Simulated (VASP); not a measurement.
Input of a VASP 6.6.1 run:

File INCAR:

```
SYSTEM = I
ALGO = Normal
EDIFF = 1E-8
ENCUT = 600
GGA = CA
IBRION = 6
ISIF = 3
ISMEAR = -1
LASPH = .TRUE.
LCHARG = .FALSE.
LREAL = .FALSE.
LWAVE = .FALSE.
NBANDS = 10
NELM = 60
NFREE = 2
NSW = 1
POTIM = 0.015
PREC = Accurate
SIGMA = 0.05
```

KPOINTS

```
k-points
0
G
  7 7 7
  0 0 0
```

POSCAR

```
I
1.0
    0.0000000000      2.3656004428      3.9098401324
    2.1922454667      0.0000000000      3.9098401324
    2.1922454667      2.3656004428      0.0000000000
I
1
Direct
    0.0000000000      0.0000000000      0.0000000000
```

Potentials or basis: VASP PAW LDA potentials, release 64 (I).

Launch:

```bash
$ cat potpaw_LDA.64/I/POTCAR > POTCAR
$ mpirun -np 1 vasp_std > vasp.out
```

Q: Predict the Voigt bulk modulus.

A: 22 GPa.

Clamped-ion elastic tensor (GPa):
```
50 42 -1  0  0  0
42 65 -3  0  0  0
-1 -3  5  0  0  0
 0  0  0  4  0  0
 0  0  0  0  3  0
 0  0  0  0  0 17
```

Pressure term: the pressures along x, y and z are −2.5, −3.1 and −1.0 GPa, from OUTCAR's first "in kB" line. With IBRION = 6, VASP's tables follow a convention in which the nine constants of the upper-left block (C11, C12, …, C33) lack the cell's pressure, while stability, moduli and sound speeds follow from the slopes of stress against strain, which include it. So each of those nine had the mean of the pressures along its two axes added, and the others, such as C44, are unchanged. For a stress that isn't hydrostatic this is approximate, and the constants may still be off by about 2 GPa. That makes C11 50 GPa in place of 52, and the Voigt bulk modulus 22 GPa in place of 24.

Caveat: the cell is under stress, which shifts elastic constants.

Timing: the LDA elastic-constant run behind this took 3.2 min (wall time) on one MPI rank of Intel Xeon 6975P-C (Granite Rapids). The host was shared with other jobs.
